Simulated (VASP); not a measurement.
Pb:

```
CELL_PARAMETERS angstrom
0.00000 2.47502 2.47502
2.47502 0.00000 2.47502
2.47502 2.47502 0.00000
ATOMIC_POSITIONS crystal
Pb 0.00000 0.00000 0.00000
```

```yaml
Program: VASP 6.6.1
Task: relaxation of cell and atoms
Functional: LDA
Potentials_or_basis: VASP PAW LDA potentials, release 64 (Pb_d)
Cutoff: 500 eV
k_mesh: 14 × 14 × 14
Occupations: methfessel-paxton, width 0.1 eV
Spin: no spin polarisation
```

At the start: pressure -1.9 GPa; volume 30.32 Å³/atom.

Q: How do energy, volume and symmetry change on relaxing?

A: Over 3 steps the energy falls by 7.6 meV/atom and the volume is 29.12 Å³/atom (-4.0 %); space group Fm-3m (No. 225, to 0.1 Å) before and after.

Step by step:
```tsv
step	energy change (eV)	largest force (eV/Å)	pressure (GPa)	volume (Å³)
1	0.0000	0.0000	-1.93	30.32
2	-0.0068	0.0000	0.71	28.74
3	-0.0076	0.0000	0.00	29.12
```

Final structure:
```
CELL_PARAMETERS angstrom
0.00000 2.44180 2.44180
2.44180 0.00000 2.44180
2.44180 2.44180 0.00000
ATOMIC_POSITIONS crystal
Pb 0.00000 0.00000 0.00000
```

The LDA cell relaxation behind this needed 79 s of wall time on one MPI rank of Intel Xeon 8481C. Launch command: `mpirun -np 1 vasp_std > vasp.out`. The host was shared, so the time is rough.
